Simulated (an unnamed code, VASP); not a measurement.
Two plane-wave programs on ZrS2

```
Zr S
1.0
     3.71000    0.00000    0.00000
    -1.85500    3.21295    0.00000
     0.00000    0.00000   32.00000
Zr S
1 2
Direct
  0.00000 0.00000 0.50000
  0.33333 0.66667 0.54361
  0.66667 0.33333 0.45639
```

Alike in both runs: task single point; functional PBE; dispersion D3(BJ); k mesh 9 × 9 × 1; occupations gaussian, width 0.02 eV; no spin polarisation.

```csv
,VASP,unnamed code
version,VASP 6.6.1,unnamed code
potentials or method,"VASP PAW PBE potentials, release 64 (Zr_sv, S), cutoff 400 eV","scalar-relativistic, plane waves, PAW"
valence electrons in the cell,24,24
```

VASP gave:

- gap on the k mesh at the Fermi level (eV): 1.41
- least direct gap on the mesh (eV): 1.71
- rms of the force components (eV/Å): 0.181

Problem. Estimate the unnamed code's values.

Solution. gap on the k mesh at the Fermi level (eV): 1.42; least direct gap on the mesh (eV): 1.71; rms of the force components (eV/Å): 0.176.

Atom by atom the forces differ by 0.004 eV/Å (rms over components).

How long it took:

- unnamed code: 7.9 s of wall time on 1 thread of an Intel Xeon Platinum 8259CL (Skylake/Cascade Lake), started by `dft run input.yaml --threads 1 --pin off --max-ram 3072MiB --backend cpu --events-out ev --progress --plain --runs-dir out`.

Each run was timed once on a shared host, so it is rough. A run may also have computed things that aren't shown. The unnamed code was a development build. These times show the scale of the cost.
